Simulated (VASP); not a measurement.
# Zr8C7 (a cell with a defect) in VASP: single point with PBEsol

Aim: the single point of Zr8C7 (a cell with a defect) with PBEsol.

Everything below comes from runs of VASP 6.6.1. Logs are shortened: lines on timing, memory, paths and dates and some standing lists are left out, and cuts for length are marked.

## (1) The cell of the first run

The cell holds a defect, 15 atoms: a = 6.625 Å, b = 6.625 Å, c = 6.625 Å, α = 60.00°, β = 60.00°, γ = 60.00°.

## (2) Single point, PBEsol

Input file INCAR:

```
ALGO = Normal ; EDIFF = 1E-7
ENCUT = 520 ; GGA = PS
ISIF = 2 ; ISMEAR = -1
LASPH = True ; LCHARG = False
LREAL = Auto ; LWAVE = False
NBANDS = 75 ; NELM = 100
PREC = Accurate ; SIGMA = 0.05
```

Input file KPOINTS:

```
k-points
0
Gamma
  3 3 3
```

Input file POSCAR:

```
Zr8C7
1.0
    0.0000000000      4.6845620000      4.6845620000
    4.6845620000      0.0000000000      4.6845620000
    4.6845620000      4.6845620000      0.0000000000
C Zr
7 8
Direct
    0.0058441963     -0.0168249454      0.0056567722
    0.0212414736      0.0005419930      0.5000072579
   -0.2500402386      0.5005633398      0.0000330874
    0.0058465445      0.5061936420      0.4826347693
    0.4941229297      0.0179193914     -0.0056456719
    0.4787267198      0.0005375102      0.5000078983
    0.4941251711      0.4948908777      0.5173783590
    0.2499831361      0.2354122968      0.2651348194
    0.2363238015      0.2558169793      0.7552835249
    0.2636517566      0.7452579345      0.2447272552
    0.2499822822      0.7656654987      0.7348818310
    0.7499858044      0.2028879114      0.2976542951
    0.7530890828      0.2558159119      0.7552833114
    0.7468762288      0.7452592153      0.2447266148
    0.7499865516      0.7981818791      0.7023611813
```

Potentials or basis: VASP PAW PBE potentials, release 64 (C, Zr_sv).

Command:

```bash
> cat potpaw_PBE.64/C/POTCAR potpaw_PBE.64/Zr_sv/POTCAR > POTCAR
> mpirun -np 1 vasp_std > vasp.out
```

OUTCAR:

```text
EDIFF = 1E-7
   ENCUT = 520
   GGA = PS
   ISIF = 2
   ISMEAR = -1
   LASPH = True
   LREAL = Auto
   NELM = 100
   PREC = Accurate

 ion  position               nearest neighbor table
   1  0.006  0.983  0.006-  11 2.29  10 2.33  14 2.33   9 2.36  13 2.36  12 2.41
   2  0.021  0.001  0.500-   8 2.17  11 2.17  12 2.24  15 2.24  13 2.39  10 2.39
   3  0.750  0.501  0.000-  15 1.97  12 1.97  14 2.80  10 2.80   9 2.80  13 2.80
   4  0.006  0.506  0.483-   8 2.29  10 2.33  14 2.33   9 2.36  13 2.36  15 2.41
   5  0.494  0.018  0.994-   8 2.29  13 2.33   9 2.33  14 2.36  10 2.36  15 2.41
   6  0.479  0.001  0.500-  11 2.17   8 2.17  12 2.24  15 2.24   9 2.39  14 2.39
   7  0.494  0.495  0.517-  11 2.29  13 2.33   9 2.33  14 2.36  10 2.36  12 2.41
   8  0.250  0.235  0.265-   2 2.17   6 2.17   5 2.29   4 2.29  11 3.11  13 3.27   9 3.27  14 3.27
                            10 3.27  12 3.32  12 3.32  10 3.36  14 3.36   9 3.36  13 3.36  11 3.51
   9  0.236  0.256  0.755-   5 2.33   7 2.33   1 2.36   4 2.36   6 2.39   3 2.80  13 3.20  12 3.23
                            15 3.23   8 3.27  11 3.27  10 3.32  10 3.32  11 3.36   8 3.36  15 3.42
  10  0.264  0.745  0.245-   4 2.33   1 2.33   7 2.36   5 2.36   2 2.39   3 2.80  14 3.20  12 3.23
                            15 3.23  11 3.27   8 3.27   9 3.32   9 3.32   8 3.36  11 3.36  15 3.42
  11  0.250  0.766  0.735-   2 2.17   6 2.17   7 2.29   1 2.29   8 3.11  13 3.27   9 3.27  10 3.27
                            14 3.27  15 3.32  15 3.32  14 3.36  10 3.36   9 3.36  13 3.36   8 3.51
  12  0.750  0.203  0.298-   3 1.97   2 2.24   6 2.24   1 2.41   7 2.41  15 2.68  13 3.23   9 3.23
                            14 3.23  10 3.23   8 3.32   8 3.32  10 3.42  14 3.42   9 3.42  13 3.42
  13  0.753  0.256  0.755-   5 2.33   7 2.33   1 2.36   4 2.36   2 2.39   3 2.80   9 3.20  12 3.23
                            15 3.23   8 3.27  11 3.27  14 3.32  14 3.32  11 3.36   8 3.36  15 3.42
  14  0.747  0.745  0.245-   4 2.33   1 2.33   7 2.36   5 2.36   6 2.39   3 2.80  10 3.20  12 3.23
                            15 3.23   8 3.27  11 3.27  13 3.32  13 3.32  11 3.36   8 3.36  15 3.42
  15  0.750  0.798  0.702-   3 1.97   6 2.24   2 2.24   4 2.41   5 2.41  12 2.68  13 3.23   9 3.23
                            10 3.23  14 3.23  11 3.32  11 3.32  14 3.42  10 3.42   9 3.42  13 3.42

  LATTYP: Found a face centered cubic cell.
 ALAT       =     9.3691240000

  Lattice vectors:

 A1 = (   0.0000000000,   4.6845620000,   4.6845620000)
 A2 = (   4.6845620000,   0.0000000000,   4.6845620000)
 A3 = (   4.6845620000,   4.6845620000,   0.0000000000)

Analysis of symmetry for initial positions (statically):
=====================================================================
 Subroutine PRICEL returns:
 Original cell was already a primitive cell.

 Routine SETGRP: Setting up the symmetry group for a
 face centered cubic supercell.

 Subroutine GETGRP returns: Found  2 space group operations
 (whereof  1 operations were pure point group operations)
 out of a pool of 48 trial point group operations.

The static configuration has the point symmetry C_1 .
 The point group associated with its full space group is C_1h.

Analysis of symmetry for dynamics (positions and initial velocities):
=====================================================================
 Subroutine PRICEL returns:
 Original cell was already a primitive cell.

 Routine SETGRP: Setting up the symmetry group for a
 face centered cubic supercell.

 Subroutine GETGRP returns: Found  2 space group operations
 (whereof  1 operations were pure point group operations)
 out of a pool of 48 trial point group operations.

The dynamic configuration has the point symmetry C_1 .
 The point group associated with its full space group is C_1h.

 Subroutine INISYM returns: Found  2 space group operations
 (whereof  1 operations are pure point group operations),
 and found     1 'primitive' translations

----------------------------------------------------------------------------------------

                                     Primitive cell

  volume of cell :     205.6066

  direct lattice vectors                    reciprocal lattice vectors
     0.000000000  4.684562000  4.684562000    -0.106733564  0.106733564  0.106733564
     4.684562000  0.000000000  4.684562000     0.106733564 -0.106733564  0.106733564
     4.684562000  4.684562000  0.000000000     0.106733564  0.106733564 -0.106733564

  length of vectors
     6.624971114  6.624971114  6.624971114     0.184867956  0.184867956  0.184867956

  position of ions in fractional coordinates (direct lattice)
     0.005844196  0.983175055  0.005656772
     0.021241474  0.000541993  0.500007258
     0.749959761  0.500563340  0.000033087
     0.005846545  0.506193642  0.482634769
     0.494122930  0.017919391  0.994354328
     0.478726720  0.000537510  0.500007898
     0.494125171  0.494890878  0.517378359
     0.249983136  0.235412297  0.265134819
     0.236323801  0.255816979  0.755283525
     0.263651757  0.745257935  0.244727255
     0.249982282  0.765665499  0.734881831
     0.749985804  0.202887911  0.297654295
     0.753089083  0.255815912  0.755283311
     0.746876229  0.745259215  0.244726615
     0.749986552  0.798181879  0.702361181

  ion indices of the primitive-cell ions
   primitive index   ion index
                 1           1
                 2           2
                 3           3
                 4           4
                 5           5
                 6           6
                 7           7
                 8           8
                 9           9
                10          10
                11          11
                12          12
                13          13
                14          14
                15          15

----------------------------------------------------------------------------------------

 KPOINTS: k-points

Automatic generation of k-mesh.
 Grid dimensions read from file:
 generate k-points for:    3    3    3

 Generating k-lattice:

  Cartesian coordinates                     Fractional coordinates (reciprocal lattice)
    -0.035577855  0.035577855  0.035577855     0.333333333  0.000000000  0.000000000
     0.035577855 -0.035577855  0.035577855     0.000000000  0.333333333  0.000000000
     0.035577855  0.035577855 -0.035577855     0.000000000  0.000000000  0.333333333

  Length of vectors
     0.061622652  0.061622652  0.061622652

  Shift w.r.t. Gamma in fractional coordinates (k-lattice)
     0.000000000  0.000000000  0.000000000

 Subroutine IBZKPT returns following result:
 ===========================================

 Found     10 irreducible k-points:

 Following reciprocal coordinates:
            Coordinates               Weight
  0.000000  0.000000  0.000000      1.000000
  0.333333  0.000000  0.000000      4.000000
  0.000000  0.333333  0.000000      2.000000
  0.000000  0.000000  0.333333      2.000000
  0.333333  0.333333  0.000000      4.000000
  0.000000  0.333333  0.333333      2.000000
 -0.333333  0.333333  0.000000      4.000000
  0.000000 -0.333333  0.333333      2.000000
  0.333333  0.000000 -0.333333      4.000000
  0.333333 -0.333333 -0.333333      2.000000
   k-points           NKPTS =     10   k-points in BZ     NKDIM =     10   number of bands    NBANDS=     75
   number of dos      NEDOS =    301   number of ions     NIONS =     15
   total plane-waves  NPLWV = 125000
   dimension x,y,z NGX =    50 NGY =   50 NGZ =   50
   dimension x,y,z NGXF=   100 NGYF=  100 NGZF=  100
   ions per type =               7   8
   NGX,Y,Z   is equivalent  to a cutoff of  12.55, 12.55, 12.55 a.u.
   NGXF,Y,Z  is equivalent  to a cutoff of  25.09, 25.09, 25.09 a.u.
 SYSTEM =  unknown system
   PREC   = accura    normal or accurate (medium, high low for compatibility)
   ISTART =      0    job   : 0-new  1-cont  2-samecut
   ICHARG =      2    charge: 1-file 2-atom 10-const
   ISPIN  =      1    spin polarized calculation?
   LNONCOLLINEAR =      F non collinear calculations
   LSORBIT =      F    spin-orbit coupling
   LASPH  =      T    aspherical Exc in radial PAW
   ENCUT  =  520.0 eV  38.22 Ry    6.18 a.u.  12.32 12.32 12.32*2*pi/ulx,y,z
   NELM   =    100;   NELMIN=  2; NELMDL= -5     # of ELM steps
   EDIFF  = 0.1E-06   stopping-criterion for ELM
   LREAL  =      T    real-space projection
   EDIFFG = 0.1E-05   stopping-criterion for IOM
   NSW    =      0    number of steps for IOM
   IBRION =     -1    ionic relax: 0-MD 1-quasi-New 2-CG
   NFREE  =      0    steps in history (QN), initial steepest desc. (CG)
   ISIF   =      2    stress and relaxation
   ISYM   =      2    0-nonsym 1-usesym 2-fastsym
   POTIM  = 0.5000    time-step for ionic-motion
   TEBEG  =    0.0;   TEEND  =   0.0 temperature during run
   PSTRESS=    0.0 pullay stress
   NELECT =     124.0000    total number of electrons
   NUPDOWN=      -1.0000    fix difference up-down
   EMIN   =  10.00;   EMAX   =-10.00  energy-range for DOS
   EFERMI =   0.00;   METHOD = LEGACY
   ISMEAR =    -1;   SIGMA  =   0.05  broadening in eV -4-tet -1-fermi 0-gaus
   EFERMI_NEDOS =   21; number of points for ismear=-14 and -15
   IALGO  =     38    algorithm
   IMIX   =      4    mixing-type and parameters
     AMIX     =   0.40;   BMIX     =  1.00
     AMIX_MAG =   1.60;   BMIX_MAG =  1.00
  volume/ion in A,a.u.               =      13.71        92.50
  Fermi-wavevector in a.u.,A,eV,Ry     =   1.383151  2.613777 26.029414  1.913108
  Thomas-Fermi vector in A             =   2.507776
   LORBIT       =      0    0 simple, 1 ext, 2 COOP (PROOUT), +10 PAW based schemes
   GGA     = PS    functional components
   LHFCALC =     F    Hartree Fock is set to
   AEXX    =    0.0000 exact exchange contribution
   IVDW    =     0    specifies the selected vdW correction
   LEPSILON=     F    determine dielectric tensor
   LRPA    =     F    only Hartree local field effects (RPA)
 non-spin polarized calculation
  energy-cutoff  :      520.00
  volume of cell :      205.61
 maximum number of plane-waves:      5577
 NGX is ok and might be reduce to    50

 number of electron     124.0000000 magnetization

 Free energy of the ion-electron system (eV)
  ---------------------------------------------------
  ext. energy  EPLUGINS =         0.00000000
  ---------------------------------------------------
  free energy    TOTEN  =      -148.78385309 eV

  energy without entropy =     -148.72788902  energy(sigma->0) =     -148.75587105

 E-fermi :   9.5598     XC(G=0): -12.0808

 val. band max:        9.5593141594   @ k =   0.3333   0.0000  -0.3333
 cond. band min:       9.5659444176   @ k =   0.0000   0.3333   0.3333
 fundamental gap:      0.0066302583
 Fermi energy:         9.5598033745

 k-point     1 :       0.0000    0.0000    0.0000
  band No.  band energies     occupation
      1     -38.7407      2.00000
      2     -38.6915      2.00000
      3     -38.6881      2.00000
      4     -38.6537      2.00000
      5     -38.4586      2.00000
      6     -38.4215      2.00000
[... 66 lines left out ...]
     73      13.5017      0.00000
     74      13.5545      0.00000
[... 691 lines left out ...]
     73      12.7682      0.00000
     74      12.7873      0.00000
 [bands above 74 left out]

------------------------ aborting loop because EDIFF is reached ----------------------------------------

  FORCE on cell =-STRESS in cart. coord.  units (eV):
  Direction    XX          YY          ZZ          XY          YZ          ZX
  --------------------------------------------------------------------------------------
  -------------------------------------------------------------------------------------
  Total       -9.0277053     13.4343838     13.4343838      0.0018225    -11.5664433     -0.0018228
  in kB      -70.3478755    104.6866649    104.6866649      0.0142014    -90.1308455     -0.0142044
  external PRESSURE =      46.3418181 kB  Pullay stress =       0.0000000 kB

 VOLUME and BASIS-vectors are now :
 -----------------------------------------------------------------------------
  energy-cutoff  :      520.00
  volume of cell :      205.61
      direct lattice vectors                 reciprocal lattice vectors
     0.000000000  4.684562000  4.684562000    -0.106733564  0.106733564  0.106733564
     4.684562000  0.000000000  4.684562000     0.106733564 -0.106733564  0.106733564
     4.684562000  4.684562000  0.000000000     0.106733564  0.106733564 -0.106733564

 POSITION                                       TOTAL-FORCE (eV/Angst)
 -----------------------------------------------------------------------------------
      4.63224      0.05388      4.63312         0.011225     -0.004053      0.004053
      2.34485      2.44182      0.10205        -0.001891      0.008455      0.005983
      2.34508      3.51339      5.85815        -0.001491      0.001752     -0.001752
      4.63223      2.28832      2.39868         0.010912      0.001753     -0.001753
      4.74206      6.97286      2.39869        -0.007619      0.002065     -0.002065
      2.34484      4.58494      2.24514        -0.001891     -0.005983     -0.008455
      4.74204      4.73845      4.63311        -0.008516     -0.002630      0.002630
      2.34484      2.41310      2.27386        -0.000254      0.001470     -0.001470
      4.73656      4.64525      2.30546         0.021321      0.003789      0.003668
      4.63765      2.38153      4.72630        -0.021106     -0.003858     -0.003635
      7.02941      4.61366      4.75786        -0.000285     -0.002086      0.002086
      2.34482      4.90773      4.46380        -0.000390     -0.011188      0.011188
      4.73656      7.06606      4.72628         0.021321     -0.003668     -0.003789
      4.63765      4.64523      6.99000        -0.021106      0.003635      0.003858
      7.02939      6.80361      7.25249        -0.000229      0.010546     -0.010546
 -----------------------------------------------------------------------------------
    total drift:                                0.002106      0.220742      0.220939

  FREE ENERGIE OF THE ION-ELECTRON SYSTEM (eV)
  ---------------------------------------------------
  free  energy   TOTEN  =      -148.7838530872 eV

  energy  without entropy=     -148.7278890220  energy(sigma->0) =     -148.75587105
```

Wall time 4.4 min (1 thread of AMD EPYC 9R45 (Zen 5), shared host); peak memory 0.37 GiB.

Results:

| Property | Result |
| --- | --- |
| Free energy | -148.7839 eV |
| Pressure | 4.6 GPa |
| Largest force | 0.022 eV/Å |
| Band gap on the k mesh | zero (bands 62 and 63 overlap by 0.76 eV) |

Forces in eV/Å, atoms in the order of the input:
```
C    0.011 -0.004  0.004
C   -0.002  0.008  0.006
C   -0.001  0.002 -0.002
C    0.011  0.002 -0.002
C   -0.008  0.002 -0.002
C   -0.002 -0.006 -0.008
C   -0.009 -0.003  0.003
Zr   0.000  0.001 -0.001
Zr   0.021  0.004  0.004
Zr  -0.021 -0.004 -0.004
Zr   0.000 -0.002  0.002
Zr   0.000 -0.011  0.011
Zr   0.021 -0.004 -0.004
Zr  -0.021  0.004  0.004
Zr   0.000  0.011 -0.011
```

Stress tensor (GPa, compression positive):
```
-7.03  0.00  0.00
 0.00 10.47 -9.01
 0.00 -9.01 10.47
```

Caveat: the k points lie up to 0.39 Å⁻¹ apart, too coarse for converged energies and pressures of a metal; the PAW data sets were made with another functional, which shifts forces and pressure a little.
